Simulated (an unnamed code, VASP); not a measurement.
**Ti: VASP beside the unnamed code**

The input INCAR:

```
PREC = Accurate
ENCUT = 550
EDIFF = 1E-6
ISMEAR = 0
SIGMA = 0.15
LREAL = False
LASPH = True
NELM = 300
ALGO = All
ISIF = 2
LWAVE = False
LCHARG = False
GGA = PS
NBANDS = 32
GGA_COMPAT = False
ISEARCH = 1
KPAR = 4
```

KPOINTS

```
Automatic mesh
0
Gamma
  17 17 5
```

The input POSCAR:

```
Ti
1.0
   -1.6410000000      1.6410000000     -1.6410000000
   -1.6410000000     -1.6410000000      1.6410000000
    0.0000000000      7.6246601718      7.6246601718
Ti
4
Direct
    0.0000000000      0.0000000000      0.7532794735
    0.5000000000      0.5000000000      0.1076113534
    0.0000000000      0.0000000000      0.3228340601
    0.5000000000      0.5000000000      0.5380567668
```

Input for the unnamed code:

```yaml
crystal:
  lattice:
    - [-1.641, 1.641, -1.641]
    - [-1.641, -1.641, 1.641]
    - [0.0, 7.6246601718, 7.6246601718]
  atoms:
    - { symbol: Ti, position: [0.0, 0.0, 0.7532794735] }
    - { symbol: Ti, position: [0.5, 0.5, 0.1076113534] }
    - { symbol: Ti, position: [0.0, 0.0, 0.3228340601] }
    - { symbol: Ti, position: [0.5, 0.5, 0.5380567668] }
basis:
  ecutwfc: 420
kpoints:
  mp_grid: { grid: [17, 17, 5] }
hamiltonian:
  xc: pbesol
scf:
  occupations: { method: gaussian, width: 0.15 }
output:
  forces: true
  stress: true
  eigenvalues: true
```

Alike in both runs: task single point; functional PBEsol; k mesh 17 × 17 × 5; occupations gaussian, width 0.15 eV; no spin polarisation.

|  | VASP | unnamed code |
| --- | --- | --- |
| version | VASP 6.6.1 | unnamed code |
| potentials or method | VASP PAW PBE potentials, release 64 (Ti_sv) | scalar-relativistic, plane waves, PAW |
| plane-wave cutoff (eV) | 550 | 420 |
| valence electrons in the cell | 48 | 48 |

|  | VASP | unnamed code | unnamed code less VASP |
| --- | --- | --- | --- |
| gap on the k mesh at the Fermi level (eV) | none | none | - |
| pressure (GPa) | -10.4 | -10.3 | +0.10 |
| traceless stress, the component that is largest in VASP (GPa) | -1.98 | -2.00 | -0.020 |
| rms of the force components (eV/Å) | 0.190 | 0.189 | -0.0010 |

VASP's potentials were made for PBE, not for PBEsol. Atom by atom the forces differ by 0.003 eV/Å (rms over components). A gap of «none» marks a metal or a gap that the smearing closes. The functional is the same, so the differences come from potentials, cutoffs and numerics.

Run times:

|  | VASP | unnamed code |
| --- | --- | --- |
| wall time | not given | 15 s |
| run on | 4 cores (one MPI rank each) | 2 threads |
| processor | AMD EPYC 7R43 (Zen 3) | Arm Neoverse V1 |
| launch command | `mpirun -np 4 vasp_std > vasp.out` | `dft run input.yaml --threads 2 --pin off --max-ram 5120MiB --backend cpu --events-out ev --progress --plain --runs-dir out` |

Each run was timed once on a shared host, so it is rough. A run may also have computed things that aren't shown. The unnamed code was a development build. These times show the scale of the cost.
